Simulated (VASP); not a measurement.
# B8HN8 (a cell with a defect) in VASP: relaxation of the atoms with PBE

Aim: the relaxation of the atoms of B8HN8 (a cell with a defect) with PBE.

Everything below comes from runs of VASP 6.6.1. Logs are shortened: lines on timing, memory, paths and dates and some standing lists are left out, and cuts for length are marked.

## 1. The cell of the first run

The cell holds a defect, 17 atoms: a = 5.024 Å, b = 5.024 Å, c = 8.343 Å, α = 90.00°, β = 90.00°, γ = 120.00°.

## 2. Relaxation of the atoms, PBE (with an interstitial atom)

INCAR reads:

```
SYSTEM = B8HN8
PREC = Accurate ; ENCUT = 520
EDIFF = 1E-7 ; ISMEAR = 0
SIGMA = 0.01 ; LREAL = Auto
LASPH = .TRUE. ; NELM = 60
ALGO = Normal ; ISIF = 2
LWAVE = .FALSE. ; LCHARG = .FALSE.
GGA = PE ; IBRION = 2
NSW = 65 ; EDIFFG = -0.025
NELECT = 64.0
```

KPOINTS reads:

```
regular mesh
0
G
  5 5 3
  0 0 0
```

POSCAR reads:

```
B8HN8
1.0
    2.5121811436      4.3512253786      0.0000000000
    2.5121811436     -4.3512253786      0.0000000000
    0.0000000000      0.0000000000     -8.3431635353
B N H
8 8 1
Direct
    0.1666881411      0.3333762821      0.7143912058
    0.1666881411      0.8333118589      0.7143912058
    0.6666666667      0.3333333333      0.7137064329
    0.6666237179      0.8333118589      0.7143912058
    0.3333333333      0.6666666667      0.2862935671
    0.3333762821      0.1666881411      0.2856087942
    0.8333118589      0.6666237179      0.2856087942
    0.8333118589      0.1666881411      0.2856087942
    0.1667237130      0.3334474261      0.2863162795
    0.1667237130      0.8332762870      0.2863162795
    0.6666666667      0.3333333333      0.2848417724
    0.6665525739      0.8332762870      0.2863162795
    0.3333333333      0.6666666667      0.7151582276
    0.3334474261      0.1667237130      0.7136837205
    0.8332762870      0.6665525739      0.7136837205
    0.8332762870      0.1667237130      0.7136837205
    0.0000000000      0.0000000000      0.0000000000
```

Potentials or basis: VASP PAW PBE potentials, release 64 (B, N, H).

The run is started by

```bash
$ cat potpaw_PBE.64/B/POTCAR potpaw_PBE.64/N/POTCAR potpaw_PBE.64/H/POTCAR > POTCAR
$ mpirun -np 1 vasp_std > vasp.out
```

OUTCAR:

```text
SYSTEM = B8HN8
   PREC = Accurate
   ENCUT = 520
   EDIFF = 1E-7
   ISMEAR = 0
   LREAL = Auto
   LASPH = .TRUE.
   NELM = 60
   ISIF = 2
   GGA = PE
   IBRION = 2
   NSW = 65
   EDIFFG = -0.025
   NELECT = 64.0

 ion  position               nearest neighbor table
   1  0.167  0.333  0.714-  13 1.45  16 1.45  14 1.45
   2  0.167  0.833  0.714-  13 1.45  14 1.45  15 1.45
   3  0.667  0.333  0.714-  14 1.45  15 1.45  16 1.45
   4  0.667  0.833  0.714-  13 1.45  16 1.45  15 1.45
   5  0.333  0.667  0.286-   9 1.45  12 1.45  10 1.45
   6  0.333  0.167  0.286-  11 1.45  10 1.45   9 1.45
[... 8 lines left out ...]
  15  0.833  0.667  0.714-   3 1.45   2 1.45   4 1.45
  16  0.833  0.167  0.714-   3 1.45   1 1.45   4 1.45
  17  0.000  0.000  0.000-

  LATTYP: Found a hexagonal cell.
 ALAT       =     5.0243622873
 C/A-ratio  =     1.6605417879

  Lattice vectors:

 A1 = (   2.5121811436,   4.3512253786,   0.0000000000)
 A2 = (   2.5121811436,  -4.3512253786,   0.0000000000)
 A3 = (   0.0000000000,   0.0000000000,  -8.3431635353)

Analysis of symmetry for initial positions (statically):
=====================================================================
 Subroutine PRICEL returns:
 Original cell was already a primitive cell.

 Routine SETGRP: Setting up the symmetry group for a
 hexagonal supercell.

 Subroutine GETGRP returns: Found 12 space group operations
 (whereof 12 operations were pure point group operations)
 out of a pool of 24 trial point group operations.

The static configuration has the point symmetry D_3d.

Analysis of symmetry for dynamics (positions and initial velocities):
=====================================================================
 Subroutine PRICEL returns:
 Original cell was already a primitive cell.

 Routine SETGRP: Setting up the symmetry group for a
 hexagonal supercell.

 Subroutine GETGRP returns: Found 12 space group operations
 (whereof 12 operations were pure point group operations)
 out of a pool of 24 trial point group operations.

The dynamic configuration has the point symmetry D_3d.

 Subroutine INISYM returns: Found 12 space group operations
 (whereof 12 operations are pure point group operations),
 and found     1 'primitive' translations

----------------------------------------------------------------------------------------

                                     Primitive cell

  volume of cell :     182.3993

  direct lattice vectors                    reciprocal lattice vectors
     2.512181144  4.351225379  0.000000000     0.199030234  0.114910159  0.000000000
     2.512181144 -4.351225379  0.000000000     0.199030234 -0.114910159  0.000000000
     0.000000000  0.000000000 -8.343163535     0.000000000  0.000000000 -0.119858612

  length of vectors
     5.024362287  5.024362287  8.343163535     0.229820318  0.229820318  0.119858612

  position of ions in fractional coordinates (direct lattice)
     0.166688141  0.333376282  0.714391206
     0.166688141  0.833311859  0.714391206
     0.666666667  0.333333333  0.713706433
     0.666623718  0.833311859  0.714391206
     0.333333333  0.666666667  0.286293567
     0.333376282  0.166688141  0.285608794
[... 9 lines left out ...]
     0.833276287  0.166723713  0.713683721
     0.000000000  0.000000000  0.000000000

  ion indices of the primitive-cell ions
   primitive index   ion index
                 1           1
                 2           2
                 3           3
                 4           4
                 5           5
                 6           6
[... 9 lines left out ...]
                16          16
                17          17

----------------------------------------------------------------------------------------

 KPOINTS: regular mesh

Automatic generation of k-mesh.
 Grid dimensions read from file:
 generate k-points for:    5    5    3

 Generating k-lattice:

  Cartesian coordinates                     Fractional coordinates (reciprocal lattice)
     0.039806047  0.022982032  0.000000000     0.200000000  0.000000000  0.000000000
     0.039806047 -0.022982032  0.000000000     0.000000000  0.200000000  0.000000000
     0.000000000  0.000000000 -0.039952871     0.000000000  0.000000000  0.333333333

  Length of vectors
     0.045964064  0.045964064  0.039952871

  Shift w.r.t. Gamma in fractional coordinates (k-lattice)
     0.000000000  0.000000000  0.000000000

 Subroutine IBZKPT returns following result:
 ===========================================

 Found     12 irreducible k-points:

 Following reciprocal coordinates:
            Coordinates               Weight
  0.000000  0.000000  0.000000      1.000000
  0.200000  0.000000  0.000000      6.000000
  0.400000  0.000000  0.000000      6.000000
  0.200000  0.200000  0.000000      6.000000
  0.400000  0.200000  0.000000      6.000000
  0.000000  0.000000  0.333333      2.000000
  0.200000  0.000000  0.333333      6.000000
  0.000000  0.200000  0.333333      6.000000
  0.400000  0.000000  0.333333      6.000000
  0.000000  0.400000  0.333333      6.000000
  0.200000  0.200000  0.333333     12.000000
  0.400000  0.200000  0.333333     12.000000
   k-points           NKPTS =     12   k-points in BZ     NKDIM =     12   number of bands    NBANDS=     41
   number of dos      NEDOS =    301   number of ions     NIONS =     17
   total plane-waves  NPLWV = 102400
   dimension x,y,z NGX =    40 NGY =   40 NGZ =   64
   dimension x,y,z NGXF=    80 NGYF=   80 NGZF=  128
   ions per type =               8   8   1
   NGX,Y,Z   is equivalent  to a cutoff of  13.24, 13.24, 12.75 a.u.
   NGXF,Y,Z  is equivalent  to a cutoff of  26.47, 26.47, 25.51 a.u.
 SYSTEM =  B8HN8
   PREC   = accura    normal or accurate (medium, high low for compatibility)
   ISTART =      0    job   : 0-new  1-cont  2-samecut
   ICHARG =      2    charge: 1-file 2-atom 10-const
   ISPIN  =      1    spin polarized calculation?
   LNONCOLLINEAR =      F non collinear calculations
   LSORBIT =      F    spin-orbit coupling
   LASPH  =      T    aspherical Exc in radial PAW
   ENCUT  =  520.0 eV  38.22 Ry    6.18 a.u.   9.34  9.34 15.51*2*pi/ulx,y,z
   NELM   =     60;   NELMIN=  2; NELMDL= -5     # of ELM steps
   EDIFF  = 0.1E-06   stopping-criterion for ELM
   LREAL  =      T    real-space projection
   EDIFFG = -.3E-01   stopping-criterion for IOM
   NSW    =     65    number of steps for IOM
   IBRION =      2    ionic relax: 0-MD 1-quasi-New 2-CG
   NFREE  =      1    steps in history (QN), initial steepest desc. (CG)
   ISIF   =      2    stress and relaxation
   ISYM   =      2    0-nonsym 1-usesym 2-fastsym
   POTIM  = 0.5000    time-step for ionic-motion
   TEBEG  =    0.0;   TEEND  =   0.0 temperature during run
   PSTRESS=    0.0 pullay stress
   NELECT =      64.0000    total number of electrons
   NUPDOWN=      -1.0000    fix difference up-down
   EMIN   =  10.00;   EMAX   =-10.00  energy-range for DOS
   EFERMI =   0.00;   METHOD = LEGACY
   ISMEAR =     0;   SIGMA  =   0.01  broadening in eV -4-tet -1-fermi 0-gaus
   EFERMI_NEDOS =   21; number of points for ismear=-14 and -15
   IALGO  =     38    algorithm
   IMIX   =      4    mixing-type and parameters
     AMIX     =   0.40;   BMIX     =  1.00
     AMIX_MAG =   1.60;   BMIX_MAG =  1.00
  volume/ion in A,a.u.               =      10.73        72.41
  Fermi-wavevector in a.u.,A,eV,Ry     =   1.154677  2.182023 18.140352  1.333278
  Thomas-Fermi vector in A             =   2.291311
   LORBIT       =      0    0 simple, 1 ext, 2 COOP (PROOUT), +10 PAW based schemes
   GGA     = PE    functional components
   LHFCALC =     F    Hartree Fock is set to
   AEXX    =    0.0000 exact exchange contribution
   IVDW    =     0    specifies the selected vdW correction
   LEPSILON=     F    determine dielectric tensor
   LRPA    =     F    only Hartree local field effects (RPA)
 conjugate gradient relaxation of ions
 non-spin polarized calculation
 Gauss-broadening in eV      SIGMA  =   0.01
  energy-cutoff  :      520.00
  volume of cell :      182.40
 maximum number of plane-waves:      4975
 NGX is ok and might be reduce to    40
   NGX = 19   NGY = 19   NGZ = 31

--------------------------------------- Ionic step        1  -------------------------------------------

 number of electron      64.0000001 magnetization

 Free energy of the ion-electron system (eV)
  ---------------------------------------------------
  ext. energy  EPLUGINS =         0.00000000
  ---------------------------------------------------
  free energy    TOTEN  =      -141.67385065 eV

  energy without entropy =     -141.67310614  energy(sigma->0) =     -141.67347839

------------------------ aborting loop because EDIFF is reached ----------------------------------------

  FORCE on cell =-STRESS in cart. coord.  units (eV):
  Direction    XX          YY          ZZ          XY          YZ          ZX
  --------------------------------------------------------------------------------------
  -------------------------------------------------------------------------------------
  Total       -4.0851377     -4.0851377     -8.7459399      0.0000000      0.0000000      0.0000000
  in kB      -35.8834338    -35.8834338    -76.8234465      0.0000000      0.0000000      0.0000000
  external PRESSURE =     -49.5301047 kB  Pullay stress =       0.0000000 kB
[... 134 lines left out ...]
  FREE ENERGIE OF THE ION-ELECTRON SYSTEM (eV)
  ---------------------------------------------------
  free  energy   TOTEN  =      -141.6795027037 eV

  energy  without entropy=     -141.6786776495  energy(sigma->0) =     -141.67909018

[... ionic steps 4 to 55 ...]

--------------------------------------- Ionic step       56  -------------------------------------------

 number of electron      64.0000000 magnetization

------------------------ aborting loop because EDIFF is reached ----------------------------------------

  FORCE on cell =-STRESS in cart. coord.  units (eV):
  Direction    XX          YY          ZZ          XY          YZ          ZX
  --------------------------------------------------------------------------------------
  -------------------------------------------------------------------------------------
  Total       -4.3709617     -4.3709617     -7.5403076     -0.0000000      0.0000000      0.0000000
  in kB      -38.3940829    -38.3940829    -66.2332953     -0.0000000      0.0000000      0.0000000
  external PRESSURE =     -47.6738204 kB  Pullay stress =       0.0000000 kB
[... 87 lines left out ...]
  energy  without entropy=     -142.6497557440  energy(sigma->0) =     -142.64975574

--------------------------------------- Ionic step       58  -------------------------------------------

 number of electron      64.0000000 magnetization

 Free energy of the ion-electron system (eV)
  ---------------------------------------------------
  ext. energy  EPLUGINS =         0.00000000
  ---------------------------------------------------
  free energy    TOTEN  =      -142.64980777 eV

  energy without entropy =     -142.64980777  energy(sigma->0) =     -142.64980777

 E-fermi :   0.4122     XC(G=0):  -8.5359

 val. band max:        0.3571849993   @ k =   0.4000   0.2000   0.0000
 cond. band min:       1.0358251501   @ k =   0.0000   0.0000   0.0000
 fundamental gap:      0.6786401507
 Fermi energy:         0.4122475299

 k-point     1 :       0.0000    0.0000    0.0000
  band No.  band energies     occupation
      1     -17.3094      2.00000
      2     -17.0841      2.00000
      3     -14.1719      2.00000
      4     -14.1719      2.00000
      5     -14.1145      2.00000
      6     -14.1145      2.00000
[... 561 lines left out ...]
  FREE ENERGIE OF THE ION-ELECTRON SYSTEM (eV)
  ---------------------------------------------------
  free  energy   TOTEN  =      -142.6498077741 eV

  energy  without entropy=     -142.6498077741  energy(sigma->0) =     -142.64980777

 reached required accuracy - stopping structural energy minimisation
```

Run time: 45 min. Hardware: 1 thread of Intel Xeon 6975P-C (Granite Rapids), shared host; peak memory 0.34 GiB.

Results:

| Property | Result |
| --- | --- |
| Free energy | -142.6498 eV |
| Energy gained by relaxing | 57.4 meV/atom |
| Ionic steps | 58 |
| Largest force after relaxing | 0.024 eV/Å |

Forces on the atoms (eV/Å):
```
B    0.020 -0.012 -0.002
B    0.000  0.024 -0.002
B    0.000  0.000  0.002
B   -0.020 -0.012 -0.002
B    0.000  0.000 -0.002
B    0.020  0.012  0.002
B   -0.020  0.012  0.002
B    0.000 -0.024  0.002
N   -0.015  0.009  0.002
N    0.000 -0.017  0.002
N    0.000  0.000 -0.008
N    0.015  0.009  0.002
N    0.000  0.000  0.008
N   -0.015 -0.009 -0.002
N    0.015 -0.009 -0.002
N    0.000  0.017 -0.002
H    0.000  0.000  0.000
```

The path:
| step | energy change (eV) | largest force (eV/Å) | pressure (GPa) |
| --- | --- | --- | --- |
| 1 | 0.0000 | 0.2138 | -4.95 |
| 3 | -0.0057 | 0.1317 | -4.96 |
| 5 | -0.0323 | 0.1527 | -5.03 |
| 7 | -0.0351 | 0.2301 | -5.11 |
| 9 | -0.0408 | 0.2278 | -5.16 |
| 11 | -0.0572 | 0.2500 | -5.19 |
| 13 | -0.1252 | 0.3478 | -5.34 |
| 15 | -0.3422 | 1.3035 | -6.06 |
| 17 | -0.3634 | 1.5202 | -6.22 |
| 19 | -0.3706 | 1.7109 | -6.33 |
| 21 | -0.3823 | 1.7319 | -6.36 |
| 23 | -0.4231 | 1.8205 | -6.45 |
| 25 | -0.4423 | 2.1848 | -6.55 |
| 27 | -0.5049 | 1.9461 | -6.54 |
| 29 | -0.7279 | 1.2791 | -6.38 |
| 31 | -0.7856 | 0.8590 | -6.25 |
| 33 | -0.8649 | 0.3683 | -6.06 |
| 35 | -0.9156 | 0.3290 | -5.67 |
| 37 | -0.9333 | 0.4060 | -5.35 |
| 39 | -0.9506 | 0.2944 | -5.13 |
| 41 | -0.9631 | 0.0491 | -5.00 |
| 43 | -0.9641 | 0.0830 | -4.98 |
| 45 | -0.9642 | 0.1223 | -4.97 |
| 47 | -0.9647 | 0.1149 | -4.97 |
| 49 | -0.9666 | 0.0839 | -4.94 |
| 51 | -0.9693 | 0.1392 | -4.86 |
| 53 | -0.9726 | 0.0990 | -4.82 |
| 55 | -0.9741 | 0.1300 | -4.76 |
| 57 | -0.9759 | 0.0343 | -4.78 |
| 58 | -0.9760 | 0.0237 | -4.79 |

Final structure:
```
B N H
1.0
     2.51218    4.35123    0.00000
     2.51218   -4.35123    0.00000
     0.00000    0.00000   -8.34316
B N H
8 8 1
Cartesian
  1.2642 -0.7299 -6.6831
  2.5122 -2.8914 -6.6831
  2.5122 1.4504 -6.7661
  3.7601 -0.7299 -6.6831
  2.5122 -1.4504 -1.5771
  1.2642 0.7299 -1.6601
  3.7601 0.7299 -1.6601
  2.5122 2.8914 -1.6601
  1.2530 -0.7234 -1.5938
  2.5122 -2.9044 -1.5938
  2.5122 1.4504 -1.6941
  3.7714 -0.7234 -1.5938
  2.5122 -1.4504 -6.6490
  1.2530 0.7234 -6.7493
  3.7714 0.7234 -6.7493
  2.5122 2.9044 -6.7493
  0.0000 0.0000 0.0000
```

Levels at points of the mesh, in eV from the Fermi level:
| k point | band 28 | band 29 | band 30 | band 31 | band 32 | band 33 | band 34 | band 35 | band 36 | band 37 |
| --- | --- | --- | --- | --- | --- | --- | --- | --- | --- | --- |
| (0.00, 0.00, 0.00) | -1.17 | -1.07 | -1.02 | -0.62 | -0.62 | 0.62 | 4.55 | 4.55 | 4.83 | 5.24 |

Caveat: the cell carries a net charge on a neutralising background, which shifts energy and pressure; the cell differs from its parent crystal (with an interstitial atom); the cell is charged against a uniform background, so pressure and absolute levels hang on convention.
